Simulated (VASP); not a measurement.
Crystal: Sb2O.

```xyz
3
Lattice="5.0867 0.0000 0.0000 -2.5433 4.4052 0.0000 0.0000 0.0000 3.2336" Properties=species:S:1:pos:R:3 pbc="T T T"
Sb    0.0000    2.9368    1.6168
Sb    2.5433    1.4684    1.6168
O     0.0000    0.0000    0.0000
```

The cell was generated, and may not be a known phase.

```yaml
Program: VASP 6.6.1
Task: relaxation of cell and atoms
Functional: PBE
Potentials_or_basis: VASP PAW PBE potentials, release 64 (Sb, O)
Cutoff: 600 eV
k_mesh: 6 × 6 × 6
Occupations: gaussian, width 0.1 eV
Spin: no spin polarisation
```

At the start: pressure -7.7 GPa; volume 24.15 Å³/atom.

Problem. How do energy, volume and symmetry change on relaxing?

Solution. Over 5 steps the energy falls by 104.7 meV/atom and the volume is 20.56 Å³/atom (-14.9 %); space group P6/mmm (No. 191, to 0.1 Å) before and after.

The path:
```csv
step,energy change (eV),largest force (eV/Å),pressure (GPa),volume (Å³)
1,0.0000,0.0000,-7.69,72.46
2,-0.3018,0.0000,1.20,60.96
3,-0.3045,0.0000,0.18,61.78
4,-0.3133,0.0000,0.21,61.72
5,-0.3141,0.0000,0.27,61.69
```

Final structure:
```
CELL_PARAMETERS angstrom
4.88432 0.00000 0.00000
-2.44216 4.22994 0.00000
0.00000 0.00000 2.98581
ATOMIC_POSITIONS crystal
Sb 0.33333 0.66667 0.50000
Sb 0.66667 0.33333 0.50000
O 0.00000 0.00000 0.00000
```

The PBE cell relaxation behind this (3 atoms in its input) needed 3.5 min on one MPI rank of virtual AMD Turin. Command: `mpirun -np 1 vasp_std > vasp.out`. The host was shared with other jobs.
